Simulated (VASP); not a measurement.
# AlAs in VASP: a series of runs

AlAs is run at these levels: PBE+D3(BJ); tasks: single point.

Program: VASP 6.6.1. These are calculated values, not measurements. Logs are shortened: lines on timing, memory, paths and dates and some standing lists are left out, and cuts for length are marked.

### 1 The cell of the first run

The cell holds a slab with vacuum, 4 atoms: a = 4.038 Å, b = 4.038 Å, c = 18.417 Å, α = 90.00°, β = 90.00°, γ = 120.00°.

### 2 Single point, PBE+D3(BJ) (layers slid over each other)

Input file INCAR:

```
ALGO     = Normal         # electronic algorithm
DIPOL    = 0.5 0.5 0.374
EDIFF    = 1E-6           # SCF threshold, eV
ENCUT    = 400            # plane-wave cutoff, eV
GGA      = PE             # functional
GGA_COMPAT= F            
IDIPOL   = 3            
ISIF     = 2              # what is computed and relaxed
ISMEAR   = 0              # smearing method
IVDW     = 12             # dispersion correction
LASPH    = T              # aspherical terms in the spheres
LCHARG   = F              # write CHGCAR
LDIPOL   = T            
LREAL    = F              # projectors in reciprocal space
LWAVE    = F              # write WAVECAR
NBANDS   = 16             # bands
NELM     = 120            # most SCF steps
NELMDL   = -8           
PREC     = Accurate       # precision mode
SIGMA    = 0.05           # smearing width, eV
```

Input file KPOINTS:

```
k-points
0
Gamma
  9 9 1
```

Input file POSCAR:

```
AlAs
1.0
    4.0381638297      0.0000000000      0.0000000000
   -2.0190819148      3.4971524611      0.0000000000
    0.0000000000      0.0000000000     18.4172773816
Al As
2 2
Direct
    0.3333333333      0.6666666667      0.2692384215
    0.1111111111      1.2222222222      0.5042698326
    0.6666666667      0.3333333333      0.2443357890
    0.4444444444      0.8888888889      0.4793672000
```

Potentials or basis: VASP PAW PBE potentials, release 64 (Al, As).

The run is started by

```bash
> cat potpaw_PBE.64/Al/POTCAR potpaw_PBE.64/As/POTCAR > POTCAR
> mpirun -np 1 vasp_std > vasp.out
```

OUTCAR:

```text
EDIFF = 1E-6
   ENCUT = 400
   GGA = PE
   ISIF = 2
   ISMEAR = 0
   IVDW = 12
   LASPH = T
   LREAL = F
   NELM = 120
   NELMDL = -8
   PREC = Accurate
 IVDW          = 12

 ion  position               nearest neighbor table
   1  0.333  0.667  0.269-   3 2.38   3 2.38   3 2.38
   2  0.111  0.222  0.504-   4 2.38   4 2.38   4 2.38
   3  0.667  0.333  0.244-   1 2.38   1 2.38   1 2.38
   4  0.444  0.889  0.479-   2 2.38   2 2.38   2 2.38

  LATTYP: Found a hexagonal cell.
 ALAT       =     4.0381638297
 C/A-ratio  =     4.5608049000

  Lattice vectors:

 A1 = (   4.0381638297,   0.0000000000,   0.0000000000)
 A2 = (  -2.0190819148,   3.4971524611,   0.0000000000)
 A3 = (   0.0000000000,   0.0000000000,  18.4172773816)

Analysis of symmetry for initial positions (statically):
=====================================================================
 Subroutine PRICEL returns:
 Original cell was already a primitive cell.

 Routine SETGRP: Setting up the symmetry group for a
 hexagonal supercell.

 Subroutine GETGRP returns: Found  2 space group operations
 (whereof  2 operations were pure point group operations)
 out of a pool of 24 trial point group operations.

The static configuration has the point symmetry C_1h.

Analysis of symmetry for dynamics (positions and initial velocities):
=====================================================================
 Subroutine PRICEL returns:
 Original cell was already a primitive cell.

 Routine SETGRP: Setting up the symmetry group for a
 hexagonal supercell.

 Subroutine GETGRP returns: Found  2 space group operations
 (whereof  2 operations were pure point group operations)
 out of a pool of 24 trial point group operations.

The dynamic configuration has the point symmetry C_1h.

 Subroutine INISYM returns: Found  2 space group operations
 (whereof  2 operations are pure point group operations),
 and found     1 'primitive' translations

----------------------------------------------------------------------------------------

                                     Primitive cell

  volume of cell :     260.0902

  direct lattice vectors                    reciprocal lattice vectors
     4.038163830  0.000000000  0.000000000     0.247637303  0.142973464  0.000000000
    -2.019081915  3.497152461  0.000000000     0.000000000  0.285946927  0.000000000
     0.000000000  0.000000000 18.417277382     0.000000000  0.000000000  0.054296842

  length of vectors
     4.038163830  4.038163830 18.417277382     0.285946927  0.285946927  0.054296842

  position of ions in fractional coordinates (direct lattice)
     0.333333333  0.666666667  0.269238421
     0.111111111  0.222222222  0.504269833
     0.666666667  0.333333333  0.244335789
     0.444444444  0.888888889  0.479367200

  ion indices of the primitive-cell ions
   primitive index   ion index
                 1           1
                 2           2
                 3           3
                 4           4

----------------------------------------------------------------------------------------

 KPOINTS: k-points

Automatic generation of k-mesh.
 Grid dimensions read from file:
 generate k-points for:    9    9    1

 Generating k-lattice:

  Cartesian coordinates                     Fractional coordinates (reciprocal lattice)
     0.027515256  0.015885940  0.000000000     0.111111111  0.000000000  0.000000000
     0.000000000  0.031771881  0.000000000     0.000000000  0.111111111  0.000000000
     0.000000000  0.000000000  0.054296842     0.000000000  0.000000000  1.000000000

  Length of vectors
     0.031771881  0.031771881  0.054296842

  Shift w.r.t. Gamma in fractional coordinates (k-lattice)
     0.000000000  0.000000000  0.000000000

 Subroutine IBZKPT returns following result:
 ===========================================

 Found     25 irreducible k-points:

 Following reciprocal coordinates:
            Coordinates               Weight
  0.000000  0.000000  0.000000      1.000000
  0.111111  0.000000  0.000000      4.000000
  0.000000  0.111111  0.000000      2.000000
  0.222222  0.000000  0.000000      4.000000
  0.000000  0.222222  0.000000      2.000000
  0.333333 -0.000000  0.000000      4.000000
[... 16 lines left out ...]
 -0.222222 -0.444444  0.000000      4.000000
  0.444444  0.333333  0.000000      4.000000
   k-points           NKPTS =     25   k-points in BZ     NKDIM =     25   number of bands    NBANDS=     16
   number of dos      NEDOS =    301   number of ions     NIONS =      4
   total plane-waves  NPLWV =  94080
   dimension x,y,z NGX =    28 NGY =   28 NGZ =  120
   dimension x,y,z NGXF=    56 NGYF=   56 NGZF=  240
   ions per type =               2   2
   NGX,Y,Z   is equivalent  to a cutoff of  11.53, 11.53, 10.83 a.u.
   NGXF,Y,Z  is equivalent  to a cutoff of  23.05, 23.05, 21.66 a.u.
 SYSTEM =  unknown system
   PREC   = accura    normal or accurate (medium, high low for compatibility)
   ISTART =      0    job   : 0-new  1-cont  2-samecut
   ICHARG =      2    charge: 1-file 2-atom 10-const
   ISPIN  =      1    spin polarized calculation?
   LNONCOLLINEAR =      F non collinear calculations
   LSORBIT =      F    spin-orbit coupling
   LASPH  =      T    aspherical Exc in radial PAW
   ENCUT  =  400.0 eV  29.40 Ry    5.42 a.u.   6.59  6.59 30.03*2*pi/ulx,y,z
   NELM   =    120;   NELMIN=  2; NELMDL= -8     # of ELM steps
   EDIFF  = 0.1E-05   stopping-criterion for ELM
   LREAL  =      F    real-space projection
   EDIFFG = 0.1E-04   stopping-criterion for IOM
   NSW    =      0    number of steps for IOM
   IBRION =     -1    ionic relax: 0-MD 1-quasi-New 2-CG
   NFREE  =      0    steps in history (QN), initial steepest desc. (CG)
   ISIF   =      2    stress and relaxation
   ISYM   =      2    0-nonsym 1-usesym 2-fastsym
   POTIM  = 0.5000    time-step for ionic-motion
   TEBEG  =    0.0;   TEEND  =   0.0 temperature during run
   PSTRESS=    0.0 pullay stress
   NELECT =      16.0000    total number of electrons
   NUPDOWN=      -1.0000    fix difference up-down
   EMIN   =  10.00;   EMAX   =-10.00  energy-range for DOS
   EFERMI =   0.00;   METHOD = LEGACY
   ISMEAR =     0;   SIGMA  =   0.05  broadening in eV -4-tet -1-fermi 0-gaus
   EFERMI_NEDOS =   21; number of points for ismear=-14 and -15
   IALGO  =     38    algorithm
   IMIX   =      4    mixing-type and parameters
     AMIX     =   0.40;   BMIX     =  1.00
     AMIX_MAG =   1.60;   BMIX_MAG =  1.00
  volume/ion in A,a.u.               =      65.02       438.79
  Fermi-wavevector in a.u.,A,eV,Ry     =   0.646259  1.221253  5.682489  0.417651
  Thomas-Fermi vector in A             =   1.714184
   LORBIT       =      0    0 simple, 1 ext, 2 COOP (PROOUT), +10 PAW based schemes
   GGA     = PE    functional components
   LHFCALC =     F    Hartree Fock is set to
   AEXX    =    0.0000 exact exchange contribution
   IVDW    =    12    specifies the selected vdW correction
   LEPSILON=     F    determine dielectric tensor
   LRPA    =     F    only Hartree local field effects (RPA)
 non-spin polarized calculation
 Gauss-broadening in eV      SIGMA  =   0.05
  energy-cutoff  :      400.00
  volume of cell :      260.09
 maximum number of plane-waves:      4789
   NGX = 13   NGY = 13   NGZ = 61

 number of electron      16.0000000 magnetization

 dipolmoment           0.000000      0.000000     -0.140184 electrons x Angstroem

 Free energy of the ion-electron system (eV)
  ---------------------------------------------------
  ext. energy  EPLUGINS =         0.00000000
  ---------------------------------------------------
  free energy    TOTEN  =       -16.80854993 eV

  energy without entropy =      -16.80854993  energy(sigma->0) =      -16.80854993

 E-fermi :  -1.3662     XC(G=0):  -4.1033

 val. band max:       -1.5891545956   @ k =   0.3333   0.3333   0.0000
 cond. band min:      -0.7416565052   @ k =   0.0000   0.0000   0.0000
 fundamental gap:      0.8474980905
 Fermi energy:        -1.3662407856

 k-point     1 :       0.0000    0.0000    0.0000
  band No.  band energies     occupation
      1     -13.4662      2.00000
      2     -12.4618      2.00000
      3      -4.8591      2.00000
      4      -3.4816      2.00000
      5      -3.1150      2.00000
      6      -3.1126      2.00000
[... 8 lines left out ...]
     15       3.0955      0.00000
     16       3.1811      0.00000

 k-point     2 :       0.1111    0.0000    0.0000
  band No.  band energies     occupation
      1     -13.3672      2.00000
      2     -12.3627      2.00000
      3      -4.8025      2.00000
      4      -4.0453      2.00000
      5      -3.3931      2.00000
      6      -3.2836      2.00000
[... 8 lines left out ...]
     15       2.9812      0.00000
     16       3.3078      0.00000

 k-point     3 :       0.0000    0.1111    0.0000
  band No.  band energies     occupation
      1     -13.3672      2.00000
      2     -12.3627      2.00000
      3      -4.8026      2.00000
      4      -4.0436      2.00000
      5      -3.3928      2.00000
      6      -3.2870      2.00000
[... 8 lines left out ...]
     15       3.0938      0.00000
     16       3.2551      0.00000

 k-point     4 :       0.2222    0.0000    0.0000
  band No.  band energies     occupation
      1     -13.0895      2.00000
      2     -12.0846      2.00000
      3      -5.6130      2.00000
      4      -4.7074      2.00000
      5      -4.1351      2.00000
      6      -3.6514      2.00000
[... 8 lines left out ...]
     15       3.7323      0.00000
     16       3.8277      0.00000
[... 324 lines left out ...]
 k-point    22 :       0.3333    0.2222    0.0000
  band No.  band energies     occupation
      1     -12.2606      2.00000
      2     -11.2540      2.00000
      3      -7.4760      2.00000
      4      -6.4914      2.00000
      5      -5.4115      2.00000
      6      -4.4234      2.00000
[... 8 lines left out ...]
     15       4.3765      0.00000
     16       4.8073      0.00000

 k-point    23 :      -0.2222   -0.4444    0.0000
  band No.  band energies     occupation
      1     -12.2604      2.00000
      2     -11.2544      2.00000
      3      -7.4755      2.00000
      4      -6.4918      2.00000
      5      -5.4118      2.00000
      6      -4.4223      2.00000
[... 8 lines left out ...]
     15       4.2033      0.00000
     16       4.8267      0.00000

 k-point    24 :       0.4444    0.3333    0.0000
  band No.  band energies     occupation
      1     -12.2607      2.00000
      2     -11.2538      2.00000
      3      -7.4757      2.00000
      4      -6.4926      2.00000
      5      -5.4101      2.00000
      6      -4.4237      2.00000
[... 8 lines left out ...]
     15       4.2707      0.00000
     16       4.7178      0.00000

 [... further k-points ...]

------------------------ aborting loop because EDIFF is reached ----------------------------------------

 vacuum level on the upper side and lower side of the slab       (xc-potential included)        -0.888         0.848

 Edisp (eV)   -0.69845

 E8    (eV) :    -0.3128

  FORCE on cell =-STRESS in cart. coord.  units (eV):
  Direction    XX          YY          ZZ          XY          YZ          ZX
  --------------------------------------------------------------------------------------
  -------------------------------------------------------------------------------------
  Total       0.07326     0.13132    -0.75877     0.00000    -0.26325    -0.00000
  in kB       0.45126     0.80896    -4.67410     0.00000    -1.62165    -0.00000
  external pressure =       -1.14 kB  Pullay stress =        0.00 kB

 VOLUME and BASIS-vectors are now :
 -----------------------------------------------------------------------------
  energy-cutoff  :      400.00
  volume of cell :      260.09
      direct lattice vectors                 reciprocal lattice vectors
     4.038163830  0.000000000  0.000000000     0.247637303  0.142973464  0.000000000
    -2.019081915  3.497152461  0.000000000     0.000000000  0.285946927  0.000000000
     0.000000000  0.000000000 18.417277382     0.000000000  0.000000000  0.054296842

 POSITION                                       TOTAL-FORCE (eV/Angst)
 -----------------------------------------------------------------------------------
     -0.00000      2.33143      4.95864         0.000000      0.012591      0.177222
      0.00000      0.77714      9.28728         0.000000      0.030025     -0.039066
      2.01908      1.16572      4.50000         0.000000      0.052672      0.008888
     -0.00000      3.10858      8.82864        -0.000000     -0.095288     -0.147045
 -----------------------------------------------------------------------------------
    total drift:                                0.000000     -0.000000     -0.000141

  FREE ENERGIE OF THE ION-ELECTRON SYSTEM (eV)
  ---------------------------------------------------
  free  energy   TOTEN  =       -17.5069989973 eV

  energy  without entropy=      -17.5069989973  energy(sigma->0) =      -17.50699900

 vacuum level on the upper side and lower side of the slab         2.161         3.992
```

It took 2.4 min on 1 thread of Intel Xeon 8481C, shared host; peak memory 0.32 GiB.

What came out:

```
Free energy                : -17.5070 eV
Largest force              : 0.178 eV/Å
Band gap on the k mesh     : 0.85 eV (least direct gap 1.10 eV)
Dispersion energy per atom : -0.175 eV
```

Forces on the atoms (eV/Å):
```
Al   0.000  0.013  0.177
Al   0.000  0.030 -0.039
As   0.000  0.053  0.009
As   0.000 -0.095 -0.147
```

Levels at points of the mesh, in eV from the valence-band top:
```csv
k point,band 4,band 5,band 6,band 7,band 8,band 9,band 10,band 11,band 12,band 13
"(0.00, 0.00, 0.00)",-1.89,-1.53,-1.52,-0.53,-0.53,0.85,1.87,2.79,3.79,3.79
```

Caveat: the cell differs from its parent crystal (layers slid over each other).

(Continued in part 2 of 2.)
